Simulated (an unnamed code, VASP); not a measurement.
## One calculation of Al2Rh, two programs

INCAR

```
ALGO = Normal
EDIFF = 1E-6
ENCUT = 500
GGA = PE
GGA_COMPAT = F
ISIF = 2
ISMEAR = 0
ISPIN = 2
LASPH = T
LCHARG = F
LMAXMIX = 4
LORBIT = 11
LREAL = F
LWAVE = F
MAGMOM = 0 0 0 0 1 1
NBANDS = 34
NELM = 200
PREC = Accurate
SIGMA = 0.1
```

File KPOINTS:

```
k-points
0
Gamma
  4 4 6
```

File POSCAR:

```
Al2Rh
1.0
    6.2712143042      0.0000000000      0.0000000000
    0.0000000000      6.2712143042      0.0000000000
    0.0000000000      0.0000000000      2.8904271464
Al Rh
4 2
Direct
    0.2743939839      0.2743939839      0.0000000000
    0.2256060161      0.7743939839      0.5000000000
    0.7256060161      0.7256060161      0.0000000000
    0.7743939839      0.2256060161      0.5000000000
    0.0000000000      0.0000000000      0.0000000000
    0.5000000000      0.5000000000      0.5000000000
```

Input for the unnamed code:

```yaml
crystal:
  lattice:
    - [6.2712143042, 0.0, 0.0]
    - [0.0, 6.2712143042, 0.0]
    - [0.0, 0.0, 2.8904271464]
  atoms:
    - { symbol: Al, position: [0.2743939839, 0.2743939839, 0.0] }
    - { symbol: Al, position: [0.2256060161, 0.7743939839, 0.5] }
    - { symbol: Al, position: [0.7256060161, 0.7256060161, 0.0] }
    - { symbol: Al, position: [0.7743939839, 0.2256060161, 0.5] }
    - { symbol: Rh, position: [0.0, 0.0, 0.0], spin: 1.0 }
    - { symbol: Rh, position: [0.5, 0.5, 0.5], spin: 1.0 }
basis:
  ecutwfc: 420
kpoints:
  mp_grid: { grid: [4, 4, 6] }
hamiltonian:
  xc: pbe
scf:
  occupations: { method: gaussian, width: 0.1 }
  lower_state_search: "off"
output:
  forces: true
  stress: true
  eigenvalues: true
  populations: true
magnetization:
  spin_polarized: true
```

Change from the starting cell: species swapped into the MgF2 type (P4_2/mnm, No. 136).

Alike in both runs: task single point; functional PBE; k mesh 4 × 4 × 6; occupations gaussian, width 0.1 eV; collinear spin.

|  | VASP | unnamed code |
| --- | --- | --- |
| version | VASP 6.6.1 | unnamed code |
| potentials or method | VASP PAW PBE potentials, release 64 (Al, Rh_pv) | scalar-relativistic, plane waves, PAW |
| plane-wave cutoff (eV) | 500 | 420 |
| valence electrons in the cell | 42 | 46 |

```tsv
	VASP	unnamed code	unnamed code less VASP
gap on the k mesh at the Fermi level (eV)	none	none	-
pressure (GPa)	-0.1	-0.1	-0.01
rms of the force components (eV/Å)	0.002	0.003	+0.0007
net moment per atom (μB)	0.00	0.00	0.000
```

Atom by atom the forces differ by 0.001 eV/Å (rms over components). A gap of «none» marks a metal or a gap that the smearing closes. VASP's potentials hold 42 valence electrons a cell and the unnamed code's 46, so a difference there can come from the potentials and not from the codes. The unnamed code's warnings: seeded moment not kept.

The k mesh is coarse, so the values compare programs but aren't converged.

Time and hardware:

|  | unnamed code | VASP |
| --- | --- | --- |
| wall time | 19 s | not given |
| run on | 1 thread | 1 core |
| processor | Arm Neoverse V1 | virtual AMD Turin |
| launch command | `dft run input.yaml --threads 1 --pin off --max-ram 2560MiB --backend cpu --events-out ev --progress --plain --runs-dir out` | `mpirun -np 1 vasp_std > vasp.out` |

Each run was timed once on a host shared with other jobs, which can slow it. A time includes anything else that the run computed. The unnamed code was a development build.
